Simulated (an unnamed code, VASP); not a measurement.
In7CoSb8: VASP beside the unnamed code

```
Co In Sb
1.0
     0.00000    6.47820    6.47820
     6.47820    0.00000    6.47820
     6.47820    6.47820    0.00000
Co In Sb
1 7 8
Direct
  0.00000 0.00000 0.00000
  0.00414 0.00414 0.49586
  0.00414 0.49586 0.00414
  0.00414 0.49586 0.49586
  0.49586 0.00414 0.00414
  0.49586 0.00414 0.49586
  0.49586 0.49586 0.00414
  0.50000 0.50000 0.50000
  0.11745 0.11745 0.11745
  0.11745 0.11745 0.64765
  0.11745 0.64765 0.11745
  0.12300 0.62567 0.62567
  0.64765 0.11745 0.11745
  0.62567 0.12300 0.62567
  0.62567 0.62567 0.12300
  0.62567 0.62567 0.62567
```

Alike in both runs: task single point; functional PBEsol; k mesh 2 × 2 × 2; occupations gaussian, width 0.05 eV; collinear spin.

|  | VASP | unnamed code |
| --- | --- | --- |
| version | VASP 6.6.1 | unnamed code |
| potentials or method | VASP PAW PBE potentials, release 64 (Co, In_d, Sb) | scalar-relativistic, plane waves, PAW |
| plane-wave cutoff (eV) | 600 | 420 |
| valence electrons in the cell | 140 | 228 |

```csv
,VASP,unnamed code,unnamed code less VASP
gap on the k mesh at the Fermi level (eV),none,none,-
pressure (GPa),-1.4,-1.5,-0.03
rms of the force components (eV/Å),0.289,0.289,-0.0004
net moment per atom (μB),0.08,0.08,+0.001
size of the moment on the site where the two differ most (μB),1.22,1.24,+0.020
```

VASP's potentials were made for PBE, not for PBEsol. Site moments also hang on the region over which each program counts them. Atom by atom the forces differ by 0.001 eV/Å (rms over components). A gap of «none» marks a metal or a gap that the smearing closes. VASP's potentials hold 140 valence electrons a cell and the unnamed code's 228, so a difference there can come from the potentials and not from the codes.

The k mesh is coarse, so the values compare programs but aren't converged. Neither program's run includes spin-orbit coupling.

Run times:

- unnamed code: 8.3 s of wall time on 8 threads of an Arm Neoverse V2, started by `dft run input.yaml --threads 8 --pin off --max-ram 16384MiB --backend cpu --events-out ev --progress --plain --runs-dir out`.

Each run was timed once on a host shared with other jobs, which can slow it. A run may also have computed things that aren't shown. The unnamed code was a development build.
